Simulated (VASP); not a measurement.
# Dy3Br (P6/mmm) in VASP: a series of runs, part 2 of 2

VASP 6.6.1. The steps go on from the part before.

## (5) Single point, PBE

This run uses another cell than the first one, of 33.01 Å³/atom.

INCAR

```
SYSTEM = Dy3Br
PREC = Accurate ; ENCUT = 500
EDIFF = 1E-6 ; ISMEAR = 0
SIGMA = 0.1 ; LREAL = .FALSE.
LASPH = .TRUE. ; NELM = 200
ALGO = Normal ; ISIF = 2
LWAVE = .FALSE. ; LCHARG = .FALSE.
GGA = PE ; NBANDS = 25
GGA_COMPAT = .FALSE. ; LMAXMIX = 6
```

KPOINTS

```
Automatic mesh
0
G
  12 12 10
  0 0 0
```

POSCAR

```
Dy3Br
1.0
    5.3887005020      0.0000000000      0.0000000000
   -2.6943502510      4.6667515281      0.0000000000
    0.0000000000      0.0000000000      5.2508908330
Dy Br
3 1
Direct
    0.3333333333      0.6666666667      0.0000000000
    0.6666666667      0.3333333333      0.0000000000
    0.0000000000      0.0000000000      0.5000000000
    0.0000000000      0.0000000000      0.0000000000
```

Command:

```
cat potpaw_PBE.64/Dy_3/POTCAR potpaw_PBE.64/Br/POTCAR > POTCAR
mpirun -np 1 vasp_std > vasp.out
```

It took 2.2 min on 1 thread of Intel Xeon 6975P-C (Granite Rapids), shared host; peak memory 0.46 GiB.

It converged, with:

```yaml
Free_energy: -14.0695 eV
Pressure: 0.2 GPa
Band_gap_on_the_k_mesh: zero (bands 17 and 18 overlap by 0.73 eV)
```

Stress tensor (GPa, compression positive):
```
0.14 0.00 0.00
0.00 0.14 0.00
0.00 0.00 0.28
```

Levels at points of the mesh, in eV from the Fermi level:
| k point | band 13 | band 14 | band 15 | band 16 | band 17 | band 18 | band 19 | band 20 | band 21 | band 22 |
| --- | --- | --- | --- | --- | --- | --- | --- | --- | --- | --- |
| (0.00, 0.00, 0.00) | -5.52 | -3.15 | -0.15 | 0.29 | 0.29 | 0.78 | 0.78 | 0.92 | 0.92 | 2.26 |
| (0.50, 0.00, 0.00) | -5.60 | -1.56 | -0.75 | -0.63 | -0.33 | -0.13 | 0.70 | 1.35 | 1.69 | 1.81 |
| (0.00, 0.00, 0.50) | -6.71 | -1.73 | -1.37 | -0.20 | -0.20 | 1.56 | 1.56 | 1.75 | 1.94 | 1.94 |
| (0.50, 0.00, 0.50) | -6.50 | -0.93 | -0.73 | -0.38 | -0.24 | 0.75 | 0.96 | 1.70 | 1.84 | 1.91 |

Caveat: spin-orbit coupling is left out, which moves the levels of the heavy elements; the 4f electrons are frozen in the core, so they carry no moment and show no levels; the run has no spin polarisation.

## (6) Single point, PBE

This run uses another cell than the first one, of 33.01 Å³/atom.

INCAR

```
PREC = Accurate
ENCUT = 500
EDIFF = 1E-6
ISMEAR = 0
SIGMA = 0.1
LREAL = F
LASPH = T
NELM = 200
ALGO = Normal
ISIF = 2
LWAVE = F
LCHARG = F
GGA = PE
NBANDS = 25
GGA_COMPAT = F
LMAXMIX = 6
```

KPOINTS

```
Automatic mesh
0
Gamma
  12 12 10
```

POSCAR is that of step 5.

Potentials or basis: VASP PAW PBE potentials, release 64 (Dy_3, Br), 4f in core.

Command:

```
cat potpaw_PBE.64/Dy_3/POTCAR potpaw_PBE.64/Br/POTCAR > POTCAR
mpirun -np 1 vasp_std > vasp.out
```

Run time: 2.2 min. Hardware: 1 thread of Intel Xeon 6975P-C (Granite Rapids), shared host; peak memory 0.46 GiB.

It converged, with:

```
Free energy            : -14.0695 eV
Pressure               : 0.2 GPa
Band gap on the k mesh : zero (bands 17 and 18 overlap by 0.73 eV)
```

Stress tensor (GPa, compression positive):
```
0.14 0.00 0.00
0.00 0.14 0.00
0.00 0.00 0.28
```

Levels at points of the mesh, in eV from the Fermi level:
```tsv
k point	band 15	band 16	band 17	band 18	band 19	band 20
(0.00, 0.00, 0.00)	-0.15	0.29	0.29	0.78	0.78	0.92
(0.50, 0.00, 0.00)	-0.75	-0.63	-0.33	-0.13	0.70	1.35
(0.00, 0.00, 0.50)	-1.37	-0.20	-0.20	1.56	1.56	1.75
(0.50, 0.00, 0.50)	-0.73	-0.38	-0.24	0.75	0.96	1.70
```

Caveat: spin-orbit coupling is left out, which moves the levels of the heavy elements; the 4f electrons are frozen in the core, so they carry no moment and show no levels; the run has no spin polarisation.

## (7) Relaxation of cell and atoms, PBE

This run uses another cell than the first one, of 32.76 Å³/atom.

INCAR

```
SYSTEM = Dy3Br
  ALGO = Normal
  EDIFF = 1E-7
  EDIFFG = -0.01
  ENCUT = 500
  GGA = PE
  GGA_COMPAT = .FALSE.
  IBRION = 2
  ISIF = 3
  ISMEAR = 0
  LASPH = .TRUE.
  LCHARG = .FALSE.
  LMAXMIX = 6
  LREAL = .FALSE.
  LWAVE = .FALSE.
  NELM = 200
  NELMIN = 4
  NSW = 100
  PREC = Accurate
  SIGMA = 0.1
```

KPOINTS

```
k-points
0
G
  12 12 10
  0 0 0
```

POSCAR

```
Dy3Br
1.0
    5.3709812882      0.0000000000      0.0000000000
   -2.6854906441      4.6514062389      0.0000000000
    0.0000000000      0.0000000000      5.2448407842
Dy Br
3 1
Direct
    0.3333333333      0.6666666667      0.0000000000
    0.6666666667      0.3333333333      0.0000000000
    0.0000000000      0.0000000000      0.5000000000
    0.0000000000      0.0000000000      0.0000000000
```

Potentials or basis: VASP PAW PBE potentials, release 64 (Dy_3, Br), 4f in core.

Command:

```
cat potpaw_PBE.64/Dy_3/POTCAR potpaw_PBE.64/Br/POTCAR > POTCAR
mpirun -np 1 vasp_std > vasp.out
```

OUTCAR:

```text
SYSTEM = Dy3Br
   EDIFF = 1E-7
   EDIFFG = -0.01
   ENCUT = 500
   GGA = PE
   IBRION = 2
   ISIF = 3
   ISMEAR = 0
   LASPH = .TRUE.
   LREAL = .FALSE.
   NELM = 200
   NELMIN = 4
   NSW = 100
   PREC = Accurate

 ion  position               nearest neighbor table
   1  0.333  0.667  0.000-   4 3.10   2 3.10   2 3.10   4 3.10   4 3.10   2 3.10
   2  0.667  0.333  0.000-   1 3.10   4 3.10   1 3.10   4 3.10   4 3.10   1 3.10
   3  0.000  0.000  0.500-   4 2.62   4 2.62
   4  0.000  0.000  0.000-   3 2.62   3 2.62   1 3.10   2 3.10   2 3.10   1 3.10   2 3.10   1 3.10

  LATTYP: Found a hexagonal cell.
 ALAT       =     5.3709812882
 C/A-ratio  =     0.9765144399

  Lattice vectors:

 A1 = (   5.3709812882,   0.0000000000,   0.0000000000)
 A2 = (  -2.6854906441,   4.6514062389,   0.0000000000)
 A3 = (   0.0000000000,   0.0000000000,   5.2448407842)

Analysis of symmetry for initial positions (statically):
=====================================================================
 Subroutine PRICEL returns:
 Original cell was already a primitive cell.

 Routine SETGRP: Setting up the symmetry group for a
 hexagonal supercell.

[... 177 lines left out ...]
  Direction    XX          YY          ZZ          XY          YZ          ZX
  --------------------------------------------------------------------------------------
  -------------------------------------------------------------------------------------
  Total        0.3030179      0.3030179      0.4122363      0.0000000      0.0000000      0.0000000
  in kB        3.7051741      3.7051741      5.0406505      0.0000000      0.0000000      0.0000000
  external PRESSURE =       4.1503329 kB  Pullay stress =       0.0000000 kB
[... 101 lines left out ...]
--------------------------------------- Ionic step        4  -------------------------------------------

 number of electron      33.9999997 magnetization

 Free energy of the ion-electron system (eV)
  ---------------------------------------------------
  ext. energy  EPLUGINS =         0.00000000
  ---------------------------------------------------
  free energy    TOTEN  =       -14.06983582 eV

  energy without entropy =      -14.04707192  energy(sigma->0) =      -14.05845387

 E-fermi :   2.9223     XC(G=0):  -9.2036

 val. band max:        2.9207084892   @ k =   0.5000  -0.0000   0.1000
 cond. band min:       2.9235827032   @ k =   0.2500   0.0833   0.4000
 fundamental gap:      0.0028742140
 Fermi energy:         2.9223424119

 k-point     1 :       0.0000    0.0000    0.0000
  band No.  band energies     occupation
      1     -21.2020      2.00000
      2     -21.1309      2.00000
      3     -21.1309      2.00000
      4     -20.9049      2.00000
      5     -20.9049      2.00000
      6     -20.5847      2.00000
[... 565 lines left out ...]
     20       4.1049      0.00000
     21       4.5930      0.00000

 [... further k-points ...]

------------------------ aborting loop because EDIFF is reached ----------------------------------------

  FORCE on cell =-STRESS in cart. coord.  units (eV):
  Direction    XX          YY          ZZ          XY          YZ          ZX
  --------------------------------------------------------------------------------------
  -------------------------------------------------------------------------------------
  Total        0.0239410      0.0239410     -0.0307713      0.0000000     -0.0000000     -0.0000000
  in kB        0.2890274      0.2890274     -0.3714863      0.0000000     -0.0000000     -0.0000000
  external PRESSURE =       0.0688562 kB  Pullay stress =       0.0000000 kB
[... 19 lines left out ...]
  FREE ENERGIE OF THE ION-ELECTRON SYSTEM (eV)
  ---------------------------------------------------
  free  energy   TOTEN  =       -14.0698358156 eV

  energy  without entropy=      -14.0470719161  energy(sigma->0) =      -14.05845387

 reached required accuracy - stopping structural energy minimisation
```

Wall time 7 min (1 thread of AMD EPYC 9R45 (Zen 5), shared host); peak memory 0.41 GiB.

What came out:

```yaml
Free_energy: -14.0698 eV
Relaxed_volume: 33.18 Å³/atom
Relaxed_cell: a = 5.397 Å, b = 5.397 Å, c = 5.262 Å, α = 90.00°, β = 90.00°, γ = 120.00°
Space_group_after_relaxing_to_0.1_Å: P6/mmm (No. 191)
Energy_gained_by_relaxing: 0.5 meV/atom
Ionic_steps: 4
Pressure_after_relaxing: 0.0 GPa
Band_gap_on_the_k_mesh: zero (bands 17 and 18 overlap by 0.74 eV)
```

Step by step:
| step | energy change (eV) | largest force (eV/Å) | pressure (GPa) | volume (Å³) |
| --- | --- | --- | --- | --- |
| 1 | 0.0000 | 0.0000 | 0.42 | 131.03 |
| 2 | -0.0018 | 0.0000 | -0.03 | 132.65 |
| 3 | -0.0019 | 0.0000 | 0.02 | 132.46 |
| 4 | -0.0022 | 0.0000 | 0.01 | 132.71 |

Final structure:
```cif
data_structure
_symmetry_space_group_name_H-M 'P 1'
_symmetry_Int_Tables_number 1
_cell_length_a 5.3966
_cell_length_b 5.3966
_cell_length_c 5.2618
_cell_angle_alpha 90.000
_cell_angle_beta 90.000
_cell_angle_gamma 120.000
_cell_volume 132.71
loop_
_atom_site_label
_atom_site_type_symbol
_atom_site_fract_x
_atom_site_fract_y
_atom_site_fract_z
_atom_site_occupancy
Dy1 Dy 0.33333 0.66667 0.00000 1
Dy2 Dy 0.66667 0.33333 0.00000 1
Dy3 Dy 0.00000 0.00000 0.50000 1
Br1 Br 0.00000 0.00000 0.00000 1
```

Levels at points of the mesh, in eV from the Fermi level:
```
           k point  band 14  band 15  band 16  band 17  band 18  band 19  band 20  band 21
(0.00, 0.00, 0.00)    -3.15    -0.16     0.30     0.30     0.78     0.78     0.92     0.92
(0.50, 0.00, 0.00)    -1.56    -0.74    -0.63    -0.33    -0.13     0.69     1.34     1.69
(0.00, 0.00, 0.50)    -1.74    -1.36    -0.19    -0.19     1.55     1.55     1.74     1.94
(0.50, 0.00, 0.50)    -0.93    -0.73    -0.37    -0.24     0.75     0.94     1.70     1.83
```

Caveat: spin-orbit coupling is left out, which moves the levels of the heavy elements; the 4f electrons are frozen in the core, so they carry no moment and show no levels; the run has no spin polarisation. Spin polarisation is off, so any magnetic state and its effect on volume and gap are missing.

## (8) The runs side by side

| task | cell | k mesh | gap on the mesh (eV) | pressure (GPa) | relaxed volume (Å³/atom) |
| --- | --- | --- | --- | --- | --- |
| single point | a = 5.135, b = 5.135, c = 4.754 Å, angles 90.0, 90.0, 120.0°, 4 atoms | 6 × 6 × 4 | none | 13.7 | - |
| single point | a = 5.371, b = 5.371, c = 5.245 Å, angles 90.0, 90.0, 120.0°, 4 atoms | 6 × 6 × 4 | none | 0.2 | - |
| relaxation of cell and atoms | relaxed from a = 5.135, b = 5.135, c = 4.754 Å, angles 90.0, 90.0, 120.0°, 4 atoms | 6 × 6 × 4 | none | -0.1 | 33.05 |
| single point | a = 5.389, b = 5.389, c = 5.251 Å, angles 90.0, 90.0, 120.0°, 4 atoms | 12 × 12 × 10 | none | 0.2 | - |
| relaxation of cell and atoms | relaxed from a = 5.371, b = 5.371, c = 5.245 Å, angles 90.0, 90.0, 120.0°, 4 atoms | 12 × 12 × 10 | none | 0.0 | 33.18 |

Alike in all rows: level PBE; potentials or basis VASP PAW PBE potentials, release 64 (Dy_3, Br), 4f in core; no spin polarisation; cutoff (eV) 500; smearing gaussian 0.1 eV.

Caveats: spin-orbit coupling is left out, which moves the levels of the heavy elements; the 4f electrons are frozen in the core, so they carry no moment and show no levels; the run has no spin polarisation; the stress differs along the axes, from 6 to 28 GPa (at least some runs); the volume moved by over 15 % at a fixed basis, so the end points are rough (at least some runs).

Total energies depend on the potentials used, so only differences within one code and one set of settings carry meaning.

The gap in the log of VASP goes by the Fermi energy; the results here count the filled bands.